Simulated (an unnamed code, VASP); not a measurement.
**Two plane-wave programs on AlN**

```
Al N
1.0
     3.19396    0.00000    0.00000
    -1.59698    2.76605    0.00000
     0.00000    0.00000    3.99817
Al N
2 2
Direct
  0.33333 0.66667 0.76094
  0.66667 0.33333 0.26094
  0.33333 0.66667 0.22893
  0.66667 0.33333 0.72893
```

Change from the starting cell: mode 4 frozen in at -0.086 Å, equal normal strain along x, y and z -0.0250.

Alike in both runs: task single point; functional LDA; k mesh 9 × 9 × 6; occupations gaussian, width 0.05 eV; no spin polarisation.

|  | VASP | unnamed code |
| --- | --- | --- |
| version | VASP 6.6.1 | unnamed code |
| potentials or method | VASP PAW LDA potentials, release 64 (Al, N), cutoff 520 eV | scalar-relativistic, plane waves, PAW |
| valence electrons in the cell | 16 | 16 |

|  | VASP | unnamed code | unnamed code less VASP |
| --- | --- | --- | --- |
| gap on the k mesh at the Fermi level (eV) | 4.18 | 4.20 | +0.019 |
| least direct gap on the mesh (eV) | 4.25 | 4.24 | -0.009 |
| pressure (GPa) | 23.1 | 22.1 | -1.02 |
| traceless stress, the component that is largest in VASP (GPa) | 5.60 | 5.63 | +0.026 |
| rms of the force components (eV/Å) | 0.471 | 0.456 | -0.0159 |

LDA's correlation is that of Perdew and Zunger in VASP and of Perdew and Wang (1992) in the unnamed code. Atom by atom the forces differ by 0.016 eV/Å (rms over components).

Run times:

|  | VASP | unnamed code |
| --- | --- | --- |
| wall time | not given | 1.2 s |
| run on | 1 core | 1 thread |
| processor | Intel Xeon 6975P-C (Granite Rapids) | AMD EPYC 9R45 (Zen 5) |
| launch command | `mpirun -np 1 vasp_std > vasp.out` | `dft run input.yaml --threads 1 --pin off --max-ram 2048MiB --backend cpu --events-out ev --progress --plain --runs-dir out` |

Each run was timed once on a shared host, so it is rough. A time includes anything else that the run computed. The unnamed code was a development build.
